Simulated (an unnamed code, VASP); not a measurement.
## Two plane-wave programs on Ga3F2

```
CELL_PARAMETERS angstrom
2.98997 0.00000 0.00000
-1.49499 2.58939 0.00000
0.00000 0.00000 10.48589
ATOMIC_POSITIONS crystal
Ga 0.00000 0.00000 0.00000
Ga 0.33333 0.66667 0.63444
Ga 0.66667 0.33333 0.36556
F 0.33333 0.66667 0.21708
F 0.66667 0.33333 0.78292
```

Alike in both runs: functional PBE; k mesh 12 × 12 × 4; occupations gaussian, width 0.1 eV; no spin polarisation.

The unnamed code relaxed the structure, and its values are those at the end. VASP's run is a single point on that final structure, the one shown.

```csv
,VASP,unnamed code
version,VASP 6.6.1,unnamed code
potentials or method,"VASP PAW PBE potentials, release 64 (Ga_d, F)","scalar-relativistic, plane waves, PAW"
plane-wave cutoff (eV),520,420
valence electrons in the cell,53,53
```

|  | VASP | unnamed code | unnamed code less VASP |
| --- | --- | --- | --- |
| gap on the k mesh at the Fermi level (eV) | none | none | - |
| pressure (GPa) | 0.0 | 0.0 | -0.01 |
| rms of the force components (eV/Å) | 0.017 | 0.001 | -0.0164 |

A gap of «none» marks a metal or a gap that the smearing closes.

Time and hardware:

- unnamed code: 86 s of wall time on 1 thread of an Intel Xeon 6975P-C (Granite Rapids), started by `dft run input.yaml --threads 1 --pin off --max-ram 2560MiB --backend cpu --events-out ev --progress --plain --runs-dir out`.

Each time is that of a single run on a host shared with other jobs, which can slow it. The unnamed code's time covers its whole relaxation, of 12 steps. The unnamed code was a development build.
